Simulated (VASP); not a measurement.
# TiSeO in VASP: single point with HSE06

Aim: the single point of TiSeO with HSE06.

All numbers are computed with VASP 6.6.1; they aren't measurements. Logs are shortened: lines on timing, memory, paths and dates and some standing lists are left out, and cuts for length are marked.

## Step 1: The cell of the first run

The cell holds a slab with vacuum, 3 atoms: a = 3.154 Å, b = 3.154 Å, c = 30.166 Å, α = 90.00°, β = 90.00°, γ = 120.00°.

## Step 2: Single point, HSE06

POSCAR

```
TiSeO
1.0
    3.1536042495      0.0000000000      0.0000000000
   -1.5768021248      2.7311013936      0.0000000000
    0.0000000000      0.0000000000     30.1661190832
Ti O Se
1 1 1
Direct
    0.3333333333      0.6666666667      0.3091161770
    0.6666666667      0.3333333333      0.3372284519
    0.6666666667      0.3333333333      0.2486992422
```

INCAR.step1

```
SYSTEM = TiSeO
PREC = Accurate ; ENCUT = 520
EDIFF = 1E-5 ; ISMEAR = -1
SIGMA = 0.02 ; LREAL = .False.
LASPH = .True. ; NELM = 120
ALGO = Normal ; ISIF = 2
LWAVE = .True. ; LCHARG = .False.
LDIPOL = .True. ; IDIPOL = 3
DIPOL = 0.5 0.5 0.298 ; NBANDS = 19
GGA = PE ; GGA_COMPAT = .False.
NELMDL = -8
```

INCAR.step2

```
SYSTEM = TiSeO
PREC = Accurate ; ENCUT = 520
EDIFF = 1E-6 ; ISMEAR = -1
SIGMA = 0.02 ; LREAL = .False.
LASPH = .True. ; NELM = 120
ALGO = Normal ; ISIF = 2
LWAVE = .False. ; LCHARG = .False.
LDIPOL = .True. ; IDIPOL = 3
DIPOL = 0.5 0.5 0.298 ; GGA = PE
LHFCALC = .True. ; HFSCREEN = 0.2079
PRECFOCK = Normal ; NBANDS = 19
ISTART = 1 ; GGA_COMPAT = .False.
```

KPOINTS

```
Automatic mesh
0
Gamma
  6 6 1
  0 0 0
```

Potentials or basis: VASP PAW PBE potentials, release 64 (Ti_sv, O, Se).

Started as:

```
$ cat potpaw_PBE.64/Ti_sv/POTCAR potpaw_PBE.64/O/POTCAR potpaw_PBE.64/Se/POTCAR > POTCAR
$ cp INCAR.step1 INCAR
$ mpirun -np 1 vasp_std > vasp.out
$ cp INCAR.step2 INCAR
$ mpirun -np 1 vasp_std > vasp.out
```

OUTCAR:

```text
SYSTEM = TiSeO
   PREC = Accurate
   ENCUT = 520
   EDIFF = 1E-6
   ISMEAR = -1
   LREAL = .False.
   LASPH = .True.
   NELM = 120
   ISIF = 2
   GGA = PE
   LHFCALC = .True.
   HFSCREEN = 0.2079
   PRECFOCK = Normal
   ISTART = 1

 ion  position               nearest neighbor table
   1  0.333  0.667  0.309-   2 2.01   2 2.01   2 2.01   3 2.58   3 2.58   3 2.58
   2  0.667  0.333  0.337-   1 2.01   1 2.01   1 2.01
   3  0.667  0.333  0.249-   1 2.58   1 2.58   1 2.58

  LATTYP: Found a hexagonal cell.
 ALAT       =     3.1536042495
 C/A-ratio  =     9.5656007211

  Lattice vectors:

 A1 = (   3.1536042495,   0.0000000000,   0.0000000000)
 A2 = (  -1.5768021248,   2.7311013936,   0.0000000000)
 A3 = (   0.0000000000,   0.0000000000,  30.1661190832)

Analysis of symmetry for initial positions (statically):
=====================================================================
 Subroutine PRICEL returns:
 Original cell was already a primitive cell.

 Routine SETGRP: Setting up the symmetry group for a
 hexagonal supercell.

 Subroutine GETGRP returns: Found  6 space group operations
 (whereof  6 operations were pure point group operations)
 out of a pool of 24 trial point group operations.

The static configuration has the point symmetry C_3v.

Analysis of symmetry for dynamics (positions and initial velocities):
=====================================================================
 Subroutine PRICEL returns:
 Original cell was already a primitive cell.

 Routine SETGRP: Setting up the symmetry group for a
 hexagonal supercell.

 Subroutine GETGRP returns: Found  6 space group operations
 (whereof  6 operations were pure point group operations)
 out of a pool of 24 trial point group operations.

The dynamic configuration has the point symmetry C_3v.

 Subroutine INISYM returns: Found  6 space group operations
 (whereof  6 operations are pure point group operations),
 and found     1 'primitive' translations

----------------------------------------------------------------------------------------

                                     Primitive cell

  volume of cell :     259.8151

  direct lattice vectors                    reciprocal lattice vectors
     3.153604249  0.000000000  0.000000000     0.317097493  0.183076323  0.000000000
    -1.576802125  2.731101394  0.000000000     0.000000000  0.366152645  0.000000000
     0.000000000  0.000000000 30.166119083     0.000000000  0.000000000  0.033149773

  length of vectors
[... 79 lines left out ...]
   EMIN   =  10.00;   EMAX   =-10.00  energy-range for DOS
   EFERMI =   0.00;   METHOD = LEGACY
   ISMEAR =    -1;   SIGMA  =   0.02  broadening in eV -4-tet -1-fermi 0-gaus
   EFERMI_NEDOS =   21; number of points for ismear=-14 and -15
   IALGO  =     38    algorithm
   IMIX   =      1    mixing-type and parameters
     AMIX     =   0.40;   BMIX     =  1.00
     AMIX_MAG =   1.60;   BMIX_MAG =  1.00
  volume/ion in A,a.u.               =      86.61       584.44
  Fermi-wavevector in a.u.,A,eV,Ry     =   0.740043  1.398479  7.451421  0.547664
  Thomas-Fermi vector in A             =   1.834351
   LORBIT       =      0    0 simple, 1 ext, 2 COOP (PROOUT), +10 PAW based schemes
   GGA     = PE    functional components
   LHFCALC =     T    Hartree Fock is set to
   PRECFOCK=normal    Normal, Fast or Accurate (Low or Medium for compatibility)
   ENCUT4O =  -1.0   cutoff for four orbital integrals eV
   NKREDX  =     1    reduce k-point grid by
   NKREDY  =     1    reduce k-point grid by
   NKREDZ  =     1    reduce k-point grid by
   AEXX    =    0.2500 exact exchange contribution
   HFSCREEN=    0.2079 screening length (either q_TF or 0.3 A-1)
   HFSCREENC=   0.2079 screening length for correlation (either q_TF or 0.3 A-1)
   ENCUTFOCK=  -1.0 apply spherical cutoff to Coloumb kernel
   IVDW    =     0    specifies the selected vdW correction
   LEPSILON=     F    determine dielectric tensor
   LRPA    =     F    only Hartree local field effects (RPA)
 non-spin polarized calculation
  energy-cutoff  :      520.00
  volume of cell :      259.82
 maximum number of plane-waves:      7016
 NGX is ok and might be reduce to    24
  NGX = 18; NGY = 18; NGZ =180

 number of electron      23.9999995 magnetization

 dipolmoment           0.000000      0.000000     -0.012279 electrons x Angstroem

 Free energy of the ion-electron system (eV)
  ---------------------------------------------------
  ext. energy  EPLUGINS =         0.00000000
  ---------------------------------------------------
  free energy    TOTEN  =       -26.55383766 eV

  energy without entropy =      -26.55383766  energy(sigma->0) =      -26.55383766

 E-fermi :  -3.2549     XC(G=0):  -1.8373

 val. band max:       -3.7449155644   @ k =   0.0000   0.0000   0.0000
 cond. band min:      -2.8371380133   @ k =   0.3333   0.3333   0.0000
 fundamental gap:      0.9077775511
 Fermi energy:        -3.2548837003

 k-point     1 :       0.0000    0.0000    0.0000
  band No.  band energies     occupation
      1     -66.1817      2.00000
      2     -40.7302      2.00000
      3     -40.7302      2.00000
      4     -40.6909      2.00000
      5     -25.2015      2.00000
      6     -19.0910      2.00000
[... 131 lines left out ...]
      6     -16.6181      2.00000
[... 11 lines left out ...]
     18       4.8639      0.00000
     19       5.6099      0.00000

------------------------ aborting loop because EDIFF is reached ----------------------------------------

 vacuum level on the upper side and lower side of the slab       (xc-potential included)        -0.126         0.127

  FORCE on cell =-STRESS in cart. coord.  units (eV):
  Direction    XX          YY          ZZ          XY          YZ          ZX
  --------------------------------------------------------------------------------------
  -------------------------------------------------------------------------------------
  Total       -0.4202022     -0.4202022     -0.8329186      0.0000000      0.0000000      0.0000000
  in kB       -2.5912212     -2.5912212     -5.1362800      0.0000000      0.0000000      0.0000000
  external PRESSURE =      -3.4395742 kB  Pullay stress =       0.0000000 kB

 VOLUME and BASIS-vectors are now :
 -----------------------------------------------------------------------------
  energy-cutoff  :      520.00
  volume of cell :      259.82
      direct lattice vectors                 reciprocal lattice vectors
     3.153604249  0.000000000  0.000000000     0.317097493  0.183076323  0.000000000
    -1.576802125  2.731101394  0.000000000     0.000000000  0.366152645  0.000000000
     0.000000000  0.000000000 30.166119083     0.000000000  0.000000000  0.033149773

 POSITION                                       TOTAL-FORCE (eV/Angst)
 -----------------------------------------------------------------------------------
     -0.00000      1.82073      9.32484         0.000000      0.000000     -0.168301
      1.57680      0.91037     10.17287        -0.000000     -0.000000     -0.177131
      1.57680      0.91037      7.50229         0.000000     -0.000000      0.345432
 -----------------------------------------------------------------------------------
    total drift:                                0.000001     -0.000000      0.000699

  FREE ENERGIE OF THE ION-ELECTRON SYSTEM (eV)
  ---------------------------------------------------
  free  energy   TOTEN  =       -26.5538376561 eV

  energy  without entropy=      -26.5538376560  energy(sigma->0) =      -26.55383766

 vacuum level on the upper side and lower side of the slab         1.879         2.138
```

OSZICAR.step1:

```text
N       E                     dE             d eps       ncg     rms          rms(c)
DAV:   1     0.194517351223E+03    0.19452E+03   -0.10776E+04   322   0.968E+02
DAV:   2     0.700657537209E+01   -0.18751E+03   -0.18110E+03   342   0.256E+02
DAV:   3    -0.249862969114E+02   -0.31993E+02   -0.31635E+02   433   0.101E+02
[... 17 lines left out ...]
DAV:  21    -0.216283044824E+02   -0.89645E-04   -0.56804E-05   295   0.572E-02    0.987E-03
DAV:  22    -0.216283490987E+02   -0.44616E-04   -0.47892E-06   249   0.183E-02    0.284E-03
DAV:  23    -0.216283998763E+02   -0.50778E-04   -0.29512E-06   233   0.633E-03    0.139E-03
DAV:  24    -0.216284205958E+02   -0.20720E-04   -0.12535E-06   218   0.637E-03    0.164E-03
DAV:  25    -0.216284253801E+02   -0.47843E-05   -0.24328E-07   203   0.425E-03
   1 F= -.21628425E+02 E0= -.21627963E+02  d E =-.924856E-03
```

Wall time 61 min (1 thread of Intel Xeon Platinum 8488C (Sapphire Rapids), shared host); peak memory 0.52 GiB.

What came out:

- Free energy: -26.5538 eV
- Largest force: 0.345 eV/Å
- Band gap on the k mesh: 0.91 eV (least direct gap 2.05 eV)

Forces in eV/Å, atoms in the order of the input:
```
Ti   0.000  0.000 -0.168
O    0.000  0.000 -0.177
Se   0.000  0.000  0.345
```

Levels at points of the mesh, in eV from the valence-band top:
```
           k point  band 8  band 9  band 10  band 11  band 12  band 13  band 14  band 15  band 16  band 17
(0.00, 0.00, 0.00)   -5.94   -5.94    -2.99     0.00     0.00     2.88     3.76     3.76     4.40     4.40
(0.50, 0.00, 0.00)   -5.81   -5.49    -5.20    -1.75    -0.91     1.22     2.91     3.10     3.66     4.61
```

Caveat: the PAW data sets were made with another functional, which shifts forces and pressure a little.
